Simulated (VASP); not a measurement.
Crystal: W.

```
CELL_PARAMETERS angstrom
-1.58234 1.58234 1.58234
1.58234 -1.58234 1.58234
1.58234 1.58234 -1.58234
ATOMIC_POSITIONS crystal
W 0.00000 0.00000 0.00000
```

Base run:

| Item | Value |
| --- | --- |
| Program | VASP 6.6.1 |
| Functional | PBE |
| Potentials or basis | VASP PAW PBE potentials, release 64 (W_sv) |
| Cutoff | 500 eV |
| k mesh | 24 × 24 × 24 |
| Occupations | gaussian, width 0.1 eV |
| Spin | no spin polarisation |

Its results: band gap on the k mesh zero (bands 7 and 8 overlap by 6.40 eV); pressure 6.2 GPa.

Question: The run is repeated on the same cell with these changes: k mesh from 24 × 24 × 24 to 14 × 14 × 14. What comes out?

Answer: Band gap on the k mesh zero (bands 7 and 8 overlap by 6.40 eV); pressure 6.6 GPa.

Caveats: the cell stands under pressure; spin-orbit coupling is left out, which moves the levels of the heavy elements.

Time and hardware: of two timed runs behind this (PBE single point), the shorter took 11 s of wall time and the longer 71 s, on one MPI rank of Intel Xeon 8481C. Launch command: `mpirun -np 1 vasp_std > vasp.out`. The hosts were shared with other jobs, which can slow a run.
